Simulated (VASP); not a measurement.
Input of a VASP 6.6.1 run:

Contents of POSCAR:

```
InGaN2
1.0
    3.3593733127      0.0000000000      0.0000000000
   -1.6796866563      2.9093026296      0.0000000000
    0.0000000000      0.0000000000      5.5048904137
In Ga N
1 1 2
Direct
    0.0000000000      0.0000000000      0.9976350867
    0.6666666667      0.3333333333      0.4954855885
    0.6666666667      0.3333333333      0.1825196686
    0.0000000000      0.0000000000      0.6022899880
```

File INCAR.step1:

```
SYSTEM = InGaN2
ALGO = Normal
EDIFF = 1E-5
ENCUT = 660
GGA = PE
GGA_COMPAT = .False.
ISMEAR = 0
LASPH = .True.
LCHARG = .False.
LREAL = .False.
LWAVE = .True.
NBANDS = 26
NELM = 120
PREC = Accurate
SIGMA = 0.05
```

Contents of INCAR.step2:

```
SYSTEM = InGaN2
ALGO = Normal
EDIFF = 1E-6
ENCUT = 660
GGA_COMPAT = .False.
ISIF = 2
ISMEAR = 0
ISTART = 1
LASPH = .True.
LCHARG = .False.
LMIXTAU = .True.
LREAL = .False.
LWAVE = .False.
METAGGA = R2SCAN
NBANDS = 26
NELM = 120
PREC = Accurate
SIGMA = 0.05
```

KPOINTS

```
k-points
0
Gamma
  12 12 6
  0 0 0
```

Potentials or basis: VASP PAW PBE potentials, release 64 (In_d, Ga_d, N).

Command:

```console
$ cat potpaw_PBE.64/In_d/POTCAR potpaw_PBE.64/Ga_d/POTCAR potpaw_PBE.64/N/POTCAR > POTCAR
$ cp INCAR.step1 INCAR
$ mpirun -np 1 vasp_std > vasp.out
$ cp INCAR.step2 INCAR
$ mpirun -np 1 vasp_std > vasp.out
```

Task: What does it give for the pressure?

Result: 3.2 GPa.

Task: What does it give for the band gap on the k mesh?

Result: 0.57 eV.

Stress tensor (GPa, compression positive):
```
-3.49  0.00  0.00
 0.00 -3.49  0.00
 0.00  0.00 16.51
```

Caveat: the cell differs from its parent crystal (atom 3 (N) moved by (+0.000, +0.200) A along x and z); the stress differs along the axes, from -3 to 17 GPa; semilocal functionals underestimate gaps, and a narrow one can read as zero; the PAW data sets were made with another functional, which shifts forces and pressure a little; spin-orbit coupling is left out, which moves the levels of the heavy elements.

The r2SCAN single point behind this (4 atoms in its input) took 15 min on one MPI rank of virtual AMD Turin. The host was shared, so the time is rough.
